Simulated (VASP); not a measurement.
# Li2O in VASP: a series of runs

Li2O is run at these levels: PBE; tasks: single point.

Program: VASP 6.6.1. These are calculated values, not measurements. Logs are shortened: lines on timing, memory, paths and dates and some standing lists are left out, and cuts for length are marked.

## Step 1: The cell of the first run

The typed cell holds 3 atoms: a = 3.291 Å, b = 3.291 Å, c = 3.291 Å, α = 60.00°, β = 60.00°, γ = 60.00°.

## Step 2: Single point, PBE

The input, INCAR:

```
SYSTEM = Li2O
ALGO = Normal
EDIFF = 1E-6
ENCUT = 750
GGA = PE
GGA_COMPAT = .FALSE.
ISIF = 2
ISMEAR = 0
ISYM = 0
LASPH = .TRUE.
LCHARG = .FALSE.
LREAL = .FALSE.
LWAVE = .FALSE.
NBANDS = 13
NELM = 120
PREC = Accurate
SIGMA = 0.1
```

The input, KPOINTS:

```
Automatic mesh
0
Gamma
  2 2 2
  0 0 0.5
```

The input, POSCAR:

```
Li2O
1.0
    0.0000000000      2.3268543819      2.3268543819
    2.3268543819      0.0000000000      2.3268543819
    2.3268543819      2.3268543819      0.0000000000
Li O
2 1
Direct
    0.7644619613      0.7502129035      0.7519791292
    0.2657298886      0.2420243983      0.2436554579
   -0.0055356732      0.0019136782      0.0135534927
```

Potentials or basis: VASP PAW PBE potentials, release 64 (Li_sv, O).

Command:

```sh
$ cat potpaw_PBE.64/Li_sv/POTCAR potpaw_PBE.64/O/POTCAR > POTCAR
$ mpirun -np 1 vasp_std > vasp.out
```

OUTCAR:

```text
SYSTEM = Li2O
   EDIFF = 1E-6
   ENCUT = 750
   GGA = PE
   ISIF = 2
   ISMEAR = 0
   ISYM = 0
   LASPH = .TRUE.
   LREAL = .FALSE.
   NELM = 120
   PREC = Accurate

 ion  position               nearest neighbor table
   1  0.764  0.750  0.752-   3 1.98   3 2.00   3 2.01   3 2.07   2 2.29   2 2.31   2 2.31   2 2.34
                             2 2.34   2 2.37
   2  0.266  0.242  0.244-   3 1.96   3 1.99   3 2.04   3 2.07   1 2.29   1 2.31   1 2.31   1 2.34
                             1 2.34   1 2.37
   3  0.994  0.002  0.014-   2 1.96   1 1.98   2 1.99   1 2.00   1 2.01   2 2.04   1 2.07   2 2.07

IMPORTANT INFORMATION: All symmetrisations will be switched off!
NOSYMM: (Re-)initialisation of all symmetry stuff for point group C_1.

----------------------------------------------------------------------------------------

                                     Primitive cell

  volume of cell :      25.1963

  direct lattice vectors                    reciprocal lattice vectors
     0.000000000  2.326854382  2.326854382    -0.214882377  0.214882377  0.214882377
     2.326854382  0.000000000  2.326854382     0.214882377 -0.214882377  0.214882377
     2.326854382  2.326854382  0.000000000     0.214882377  0.214882377 -0.214882377

  length of vectors
     3.290669025  3.290669025  3.290669025     0.372187194  0.372187194  0.372187194

  position of ions in fractional coordinates (direct lattice)
     0.764461961  0.750212903  0.751979129
     0.265729889  0.242024398  0.243655458
     0.994464327  0.001913678  0.013553493

  ion indices of the primitive-cell ions
   primitive index   ion index
                 1           1
                 2           2
                 3           3

----------------------------------------------------------------------------------------

 KPOINTS: Automatic mesh

Automatic generation of k-mesh.
 Grid dimensions read from file:
 generate k-points for:    2    2    2

 Generating k-lattice:

  Cartesian coordinates                     Fractional coordinates (reciprocal lattice)
    -0.107441188  0.107441188  0.107441188     0.500000000  0.000000000  0.000000000
     0.107441188 -0.107441188  0.107441188     0.000000000  0.500000000  0.000000000
     0.107441188  0.107441188 -0.107441188     0.000000000  0.000000000  0.500000000

  Length of vectors
     0.186093597  0.186093597  0.186093597

  Shift w.r.t. Gamma in fractional coordinates (k-lattice)
     0.000000000  0.000000000  0.500000000

 Subroutine IBZKPT returns following result:
 ===========================================
[... 51 lines left out ...]
   NUPDOWN=      -1.0000    fix difference up-down
   EMIN   =  10.00;   EMAX   =-10.00  energy-range for DOS
   EFERMI =   0.00;   METHOD = LEGACY
   ISMEAR =     0;   SIGMA  =   0.10  broadening in eV -4-tet -1-fermi 0-gaus
   EFERMI_NEDOS =   21; number of points for ismear=-14 and -15
   IALGO  =     38    algorithm
   IMIX   =      4    mixing-type and parameters
     AMIX     =   0.40;   BMIX     =  1.00
     AMIX_MAG =   1.60;   BMIX_MAG =  1.00
  volume/ion in A,a.u.               =       8.40        56.68
  Fermi-wavevector in a.u.,A,eV,Ry     =   1.278467  2.415951 22.238406  1.634477
  Thomas-Fermi vector in A             =   2.411008
   LORBIT       =      0    0 simple, 1 ext, 2 COOP (PROOUT), +10 PAW based schemes
   GGA     = PE    functional components
   LHFCALC =     F    Hartree Fock is set to
   AEXX    =    0.0000 exact exchange contribution
   IVDW    =     0    specifies the selected vdW correction
   LEPSILON=     F    determine dielectric tensor
   LRPA    =     F    only Hartree local field effects (RPA)
 non-spin polarized calculation
 Gauss-broadening in eV      SIGMA  =   0.10
  energy-cutoff  :      750.00
  volume of cell :       25.20
 maximum number of plane-waves:      1179
 NGX is ok and might be reduce to    30
   NGX = 15   NGY = 15   NGZ = 15

 number of electron      11.9999998 magnetization

 Free energy of the ion-electron system (eV)
  ---------------------------------------------------
  ext. energy  EPLUGINS =         0.00000000
  ---------------------------------------------------
  free energy    TOTEN  =       -14.34339419 eV

  energy without entropy =      -14.34339419  energy(sigma->0) =      -14.34339419

 E-fermi :   1.6644     XC(G=0):  -9.6590

 val. band max:        1.0244431760   @ k =   0.2500   0.0000   0.0000
 cond. band min:       7.7156947991   @ k =   0.2500   0.2500   0.2500
 fundamental gap:      6.6912516232
 Fermi energy:         1.6644055533

 k-point     1 :       0.0000    0.0000    0.2500
  band No.  band energies     occupation
      1     -41.7589      2.00000
      2     -41.5411      2.00000
      3     -14.0838      2.00000
      4      -0.3081      2.00000
      5       0.9432      2.00000
      6       1.0130      2.00000
      7       7.7506      0.00000
      8      12.7514      0.00000
      9      13.4251      0.00000
     10      13.5403      0.00000
     11      17.8724      0.00000
     12      17.9063      0.00000
     13      21.6210      0.00000
[... 226 lines left out ...]
  band No.  band energies     occupation
      1     -41.6783      2.00000
      2     -41.6054      2.00000
      3     -13.9437      2.00000
      4      -0.9586      2.00000
      5       0.1967      2.00000
      6       0.2939      2.00000
      7       8.0495      0.00000
      8      12.3957      0.00000
      9      13.9484      0.00000
     10      14.8324      0.00000
     11      17.2717      0.00000
     12      20.7150      0.00000
     13      23.0692      0.00000

------------------------ aborting loop because EDIFF is reached ----------------------------------------

  FORCE on cell =-STRESS in cart. coord.  units (eV):
  Direction    XX          YY          ZZ          XY          YZ          ZX
  --------------------------------------------------------------------------------------
  -------------------------------------------------------------------------------------
  Total       -0.2427561     -0.2379209     -0.2439739     -0.0120122      0.0037494     -0.0294493
  in kB      -15.4362970    -15.1288368    -15.5137351     -0.7638301      0.2384138     -1.8726149
  external PRESSURE =     -15.3596230 kB  Pullay stress =       0.0000000 kB

 VOLUME and BASIS-vectors are now :
 -----------------------------------------------------------------------------
  energy-cutoff  :      750.00
  volume of cell :       25.20
      direct lattice vectors                 reciprocal lattice vectors
     0.000000000  2.326854382  2.326854382    -0.214882377  0.214882377  0.214882377
     2.326854382  0.000000000  2.326854382     0.214882377 -0.214882377  0.214882377
     2.326854382  2.326854382  0.000000000     0.214882377  0.214882377 -0.214882377

 POSITION                                       TOTAL-FORCE (eV/Angst)
 -----------------------------------------------------------------------------------
      3.49538      3.52854      3.52443        -0.018528     -0.070424     -0.130458
      1.13011      1.18527      1.18147         0.248326      0.010850     -0.030561
      0.03599      2.34551      2.31843        -0.229798      0.059574      0.161019
 -----------------------------------------------------------------------------------
    total drift:                               -0.000116      0.000038      0.000081

  FREE ENERGIE OF THE ION-ELECTRON SYSTEM (eV)
  ---------------------------------------------------
  free  energy   TOTEN  =       -14.3433941947 eV

  energy  without entropy=      -14.3433941947  energy(sigma->0) =      -14.34339419
```

stdout:

```text
POSCAR found type information on POSCAR LiO
 POSCAR found :  2 types and       3 ions
 scaLAPACK will be used
 LDA part: xc-table for (Slater+PW92), standard interpolation
 POSCAR, INCAR and KPOINTS ok, starting setup
 FFT: planning ... GRIDC
 FFT: planning ... GRID_SOFT
 FFT: planning ... GRID
 WAVECAR not read
 entering main loop
```

It used 16 s of CPU time on 1 thread of AMD EPYC 7R13 Processor (Zen 3), with other jobs on the host.

Results:

```yaml
Free_energy: -14.3434 eV
Pressure: -1.5 GPa
Largest_force: 0.287 eV/Å
Band_gap_on_the_k_mesh: 6.69 eV, indirect (least direct gap 6.70 eV)
```

Forces in eV/Å, atoms in the order of the input:
```
Li  -0.019 -0.070 -0.130
Li   0.248  0.011 -0.031
O   -0.230  0.060  0.161
```

Stress tensor (GPa, compression positive):
```
-1.54 -0.08 -0.19
-0.08 -1.51  0.02
-0.19  0.02 -1.55
```

Caveat: the k points lie up to 1.17 Å⁻¹ apart. A k mesh can miss the band edges.

## Step 3: Single point, PBE

This run uses another cell than the first one, of 6.97 Å³/atom, 0.830 times its volume.

The input, INCAR:

```
SYSTEM = Li2O
PREC = Accurate
ENCUT = 750
EDIFF = 1E-6
ISMEAR = 0
SIGMA = 0.1
LREAL = .FALSE.
LASPH = .TRUE.
NELM = 120
ALGO = Normal
ISIF = 2
LWAVE = .FALSE.
LCHARG = .FALSE.
GGA = PE
NBANDS = 13
GGA_COMPAT = .FALSE.
```

The input, KPOINTS:

```
Automatic mesh
0
Gamma
  2 2 2
  0.25 0.25 0.25
```

The input, POSCAR:

```
Li2O
1.0
   -0.0634039820      2.1551230093      2.1551217512
    2.1551270268     -0.0634135079      2.1551312771
    2.1551302928      2.1551358012     -0.0634167739
Li O
2 1
Direct
    0.7679771866      0.7148946004      0.7443604549
    0.2755022337      0.2224252220      0.2518928969
    0.0217399279     -0.0313394882     -0.0018735186
```

Potentials or basis: VASP PAW PBE potentials, release 64 (Li_sv, O).

Command:

```sh
$ cat potpaw_PBE.64/Li_sv/POTCAR potpaw_PBE.64/O/POTCAR > POTCAR
$ mpirun -np 1 vasp_std > vasp.out
```

OUTCAR:

```text
SYSTEM = Li2O
   PREC = Accurate
   ENCUT = 750
   EDIFF = 1E-6
   ISMEAR = 0
   LREAL = .FALSE.
   LASPH = .TRUE.
   NELM = 120
   ISIF = 2
   GGA = PE

 ion  position               nearest neighbor table
   1  0.768  0.715  0.744-   3 1.87   3 1.90   3 1.90   3 1.90   2 2.16   2 2.16   2 2.16   2 2.22
                             2 2.22   2 2.22
   2  0.276  0.222  0.252-   3 1.87   3 1.90   3 1.90   3 1.90   1 2.16   1 2.16   1 2.16   1 2.22
                             1 2.22   1 2.22
   3  0.022  0.969  0.998-   2 1.87   1 1.87   1 1.90   2 1.90   1 1.90   2 1.90   2 1.90   1 1.90

  LATTYP: Found a trigonal (rhomboedric) cell.
 ALAT       =     3.0484725021
 COS(alpha) =     0.4703700122

  Lattice vectors:

 A1 = (  -0.0634039820,   2.1551230093,   2.1551217512)
 A2 = (   2.1551270268,  -0.0634135079,   2.1551312771)
 A3 = (   2.1551302928,   2.1551358012,  -0.0634167739)

Analysis of symmetry for initial positions (statically):
=====================================================================
 Subroutine PRICEL returns:
 Original cell was already a primitive cell.

 Routine SETGRP: Setting up the symmetry group for a
 trigonal (rhombohedral) supercell.

 Subroutine GETGRP returns: Found 12 space group operations
 (whereof  1 operations were pure point group operations)
 out of a pool of 12 trial point group operations.

The static configuration has the point symmetry C_1 .
 The point group associated with its full space group is D_3d.

Analysis of symmetry for dynamics (positions and initial velocities):
=====================================================================
 Subroutine PRICEL returns:
 Original cell was already a primitive cell.

 Routine SETGRP: Setting up the symmetry group for a
 trigonal (rhombohedral) supercell.

 Subroutine GETGRP returns: Found 12 space group operations
 (whereof  1 operations were pure point group operations)
 out of a pool of 12 trial point group operations.

The dynamic configuration has the point symmetry C_1 .
 The point group associated with its full space group is D_3d.

 Subroutine INISYM returns: Found 12 space group operations
 (whereof  1 operations are pure point group operations),
 and found     1 'primitive' translations

----------------------------------------------------------------------------------------

                                     Primitive cell

  volume of cell :      20.9026

  direct lattice vectors                    reciprocal lattice vectors
    -0.063403982  2.155123009  2.155121751    -0.222009417  0.228739712  0.228739515
     2.155127027 -0.063413508  2.155131277     0.228739285 -0.222007896  0.228737567
     2.155130293  2.155135801 -0.063416774     0.228738608  0.228737087 -0.222007699

  length of vectors
     3.048462729  3.048472502  3.048478077     0.392341436  0.392339191  0.392338405

  position of ions in fractional coordinates (direct lattice)
     0.767977187  0.714894600  0.744360455
     0.275502234  0.222425222  0.251892897
     0.021739928  0.968660512  0.998126481

  ion indices of the primitive-cell ions
   primitive index   ion index
                 1           1
                 2           2
                 3           3

[... 31 lines left out ...]
 -0.375000 -0.375000 -0.375000      2.000000
   k-points           NKPTS =      4   k-points in BZ     NKDIM =      4   number of bands    NBANDS=     13
   number of dos      NEDOS =    301   number of ions     NIONS =      3
   total plane-waves  NPLWV =  21952
   dimension x,y,z NGX =    28 NGY =   28 NGZ =   28
   dimension x,y,z NGXF=    56 NGYF=   56 NGZF=   56
   ions per type =               2   1
   NGX,Y,Z   is equivalent  to a cutoff of  15.27, 15.27, 15.27 a.u.
   NGXF,Y,Z  is equivalent  to a cutoff of  30.54, 30.54, 30.54 a.u.
 SYSTEM =  Li2O
   PREC   = accura    normal or accurate (medium, high low for compatibility)
   ISTART =      0    job   : 0-new  1-cont  2-samecut
   ICHARG =      2    charge: 1-file 2-atom 10-const
   ISPIN  =      1    spin polarized calculation?
   LNONCOLLINEAR =      F non collinear calculations
   LSORBIT =      F    spin-orbit coupling
   LASPH  =      T    aspherical Exc in radial PAW
   ENCUT  =  750.0 eV  55.12 Ry    7.42 a.u.   6.81  6.81  6.81*2*pi/ulx,y,z
   NELM   =    120;   NELMIN=  2; NELMDL= -5     # of ELM steps
   EDIFF  = 0.1E-05   stopping-criterion for ELM
   LREAL  =      F    real-space projection
   EDIFFG = 0.1E-04   stopping-criterion for IOM
   NSW    =      0    number of steps for IOM
   IBRION =     -1    ionic relax: 0-MD 1-quasi-New 2-CG
   NFREE  =      0    steps in history (QN), initial steepest desc. (CG)
   ISIF   =      2    stress and relaxation
   ISYM   =      2    0-nonsym 1-usesym 2-fastsym
   POTIM  = 0.5000    time-step for ionic-motion
   TEBEG  =    0.0;   TEEND  =   0.0 temperature during run
   PSTRESS=    0.0 pullay stress
   NELECT =      12.0000    total number of electrons
   NUPDOWN=      -1.0000    fix difference up-down
   EMIN   =  10.00;   EMAX   =-10.00  energy-range for DOS
   EFERMI =   0.00;   METHOD = LEGACY
   ISMEAR =     0;   SIGMA  =   0.10  broadening in eV -4-tet -1-fermi 0-gaus
   EFERMI_NEDOS =   21; number of points for ismear=-14 and -15
   IALGO  =     38    algorithm
   IMIX   =      4    mixing-type and parameters
     AMIX     =   0.40;   BMIX     =  1.00
     AMIX_MAG =   1.60;   BMIX_MAG =  1.00
  volume/ion in A,a.u.               =       6.97        47.02
  Fermi-wavevector in a.u.,A,eV,Ry     =   1.360614  2.571188 25.188070  1.851271
  Thomas-Fermi vector in A             =   2.487261
   LORBIT       =      0    0 simple, 1 ext, 2 COOP (PROOUT), +10 PAW based schemes
   GGA     = PE    functional components
   LHFCALC =     F    Hartree Fock is set to
   AEXX    =    0.0000 exact exchange contribution
   IVDW    =     0    specifies the selected vdW correction
   LEPSILON=     F    determine dielectric tensor
   LRPA    =     F    only Hartree local field effects (RPA)
 non-spin polarized calculation
 Gauss-broadening in eV      SIGMA  =   0.10
  energy-cutoff  :      750.00
  volume of cell :       20.90
 maximum number of plane-waves:       976
 NGX is ok and might be reduce to    28
   NGX = 13   NGY = 13   NGZ = 13

 number of electron      11.9999996 magnetization

 Free energy of the ion-electron system (eV)
  ---------------------------------------------------
  ext. energy  EPLUGINS =         0.00000000
  ---------------------------------------------------
  free energy    TOTEN  =       -13.94902192 eV

  energy without entropy =      -13.94902192  energy(sigma->0) =      -13.94902192

 E-fermi :   2.7288     XC(G=0): -10.4356

 val. band max:        2.2522583891   @ k =   0.1250   0.1250   0.1250
 cond. band min:       8.3673322702   @ k =  -0.3750  -0.3750   0.1250
 fundamental gap:      6.1150738811
 Fermi energy:         2.7288489981

 k-point     1 :       0.1250    0.1250    0.1250
  band No.  band energies     occupation
      1     -40.4597      2.00000
      2     -39.9522      2.00000
      3     -13.2612      2.00000
      4       1.9766      2.00000
      5       2.2522      2.00000
      6       2.2523      2.00000
      7       9.2881      0.00000
      8      15.1287      0.00000
      9      15.1288      0.00000
     10      16.0106      0.00000
     11      21.4551      0.00000
     12      21.4552      0.00000
     13      23.8935      0.00000
[... 34 lines left out ...]
  band No.  band energies     occupation
      1     -40.2923      2.00000
      2     -40.0766      2.00000
      3     -13.0411      2.00000
      4      -0.4147      2.00000
      5       1.8087      2.00000
      6       1.8087      2.00000
      7      11.6571      0.00000
      8      15.0077      0.00000
      9      15.0077      0.00000
     10      15.0850      0.00000
     11      21.4998      0.00000
     12      21.5000      0.00000
     13      27.4275      0.00000

------------------------ aborting loop because EDIFF is reached ----------------------------------------

  FORCE on cell =-STRESS in cart. coord.  units (eV):
  Direction    XX          YY          ZZ          XY          YZ          ZX
  --------------------------------------------------------------------------------------
  -------------------------------------------------------------------------------------
  Total        2.6220389      2.6220517      2.6220486      0.0013818      0.0013514      0.0013740
  in kB      200.9781862    200.9791724    200.9789319      0.1059153      0.1035869      0.1053176
  external PRESSURE =     200.9787635 kB  Pullay stress =       0.0000000 kB

 VOLUME and BASIS-vectors are now :
 -----------------------------------------------------------------------------
  energy-cutoff  :      750.00
  volume of cell :       20.90
      direct lattice vectors                 reciprocal lattice vectors
    -0.063403982  2.155123009  2.155121751    -0.222009417  0.228739712  0.228739515
     2.155127027 -0.063413508  2.155131277     0.228739285 -0.222007896  0.228737567
     2.155130293  2.155135801 -0.063416774     0.228738608  0.228737087 -0.222007699

 POSITION                                       TOTAL-FORCE (eV/Angst)
 -----------------------------------------------------------------------------------
      3.09619      3.21395      3.14857        -0.006120     -0.006120     -0.006120
      1.00475      1.12250      1.05712         0.006120      0.006120      0.006120
      4.23730      2.13652      2.07114         0.000000      0.000000     -0.000000
 -----------------------------------------------------------------------------------
    total drift:                                0.000775      0.000012      0.001605

  FREE ENERGIE OF THE ION-ELECTRON SYSTEM (eV)
  ---------------------------------------------------
  free  energy   TOTEN  =       -13.9490219190 eV

  energy  without entropy=      -13.9490219190  energy(sigma->0) =      -13.94902192
```

stdout:

```text
POSCAR found type information on POSCAR LiO
 POSCAR found :  2 types and       3 ions
 scaLAPACK will be used
 LDA part: xc-table for (Slater+PW92), standard interpolation
 POSCAR, INCAR and KPOINTS ok, starting setup
 FFT: planning ... GRIDC
 FFT: planning ... GRID_SOFT
 FFT: planning ... GRID
 WAVECAR not read
 entering main loop
```

It used 4.6 s of CPU time on 1 thread of AMD EPYC 7R13 Processor (Zen 3), on a shared host.

Results:

| Item | Value |
| --- | --- |
| Free energy | -13.9490 eV |
| Pressure | 20.1 GPa |
| Largest force | 0.011 eV/Å |
| Band gap on the k mesh | 6.12 eV, indirect (least direct gap 7.04 eV) |

Forces on the atoms (eV/Å):
```
Li  -0.006 -0.006 -0.006
Li   0.006  0.006  0.006
O    0.000  0.000  0.000
```

Levels at points of the mesh, in eV from the valence-band top:
| k point | band 4 | band 5 | band 6 | band 7 | band 8 | band 9 |
| --- | --- | --- | --- | --- | --- | --- |
| (0.12, 0.12, 0.12) | -0.28 | 0.00 | 0.00 | 7.04 | 12.88 | 12.88 |

Caveat: the k points lie up to 1.23 Å⁻¹ apart. A k mesh can miss the band edges.
